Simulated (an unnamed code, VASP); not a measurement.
One calculation of Hf, two programs

```
Hf
1.0
    -1.69746    1.69746    1.69746
     1.69746   -1.69746    1.69746
     1.69746    1.69746   -1.69746
Hf
1
Direct
  0.00000 0.00000 0.00000
```

Alike in both runs: task single point; functional PBEsol; k mesh 18 × 18 × 18; occupations gaussian, width 0.05 eV; no spin polarisation.

```csv
,VASP,unnamed code
version,VASP 6.6.1,unnamed code
potentials or method,"VASP PAW PBE potentials, release 64 (Hf_pv)","scalar-relativistic, plane waves, PAW"
plane-wave cutoff (eV),500,420
valence electrons in the cell,10,26
```

The unnamed code gave:

```
gap on the k mesh at the Fermi level (eV) : none
pressure (GPa)                            : 10.2
```

Q: What did VASP give for the same quantities?

A: gap on the k mesh at the Fermi level (eV): none; pressure (GPa): 10.0.

VASP's potentials were made for PBE, not for PBEsol. A gap of «none» marks a metal or a gap that the smearing closes. The functional is the same, so the differences come from potentials, cutoffs and numerics. VASP's potentials hold 10 valence electrons a cell and the unnamed code's 26, so a difference there can come from the potentials and not from the codes.

Neither program's run includes spin-orbit coupling.

Run times:

|  | VASP | unnamed code |
| --- | --- | --- |
| wall time | not given | 4.1 s |
| run on | 1 core | 1 thread |
| processor | Intel Xeon 8481C | Arm Neoverse V2 |
| launch command | `mpirun -np 1 vasp_std > vasp.out` | `dft run input.yaml --threads 1 --pin off --max-ram 2560MiB --backend cpu --events-out ev --progress --plain --runs-dir out` |

Each time is that of a single run on a host shared with other jobs, which can slow it. A run may also have computed things that aren't shown. The unnamed code was a development build. These times show the scale of the cost.
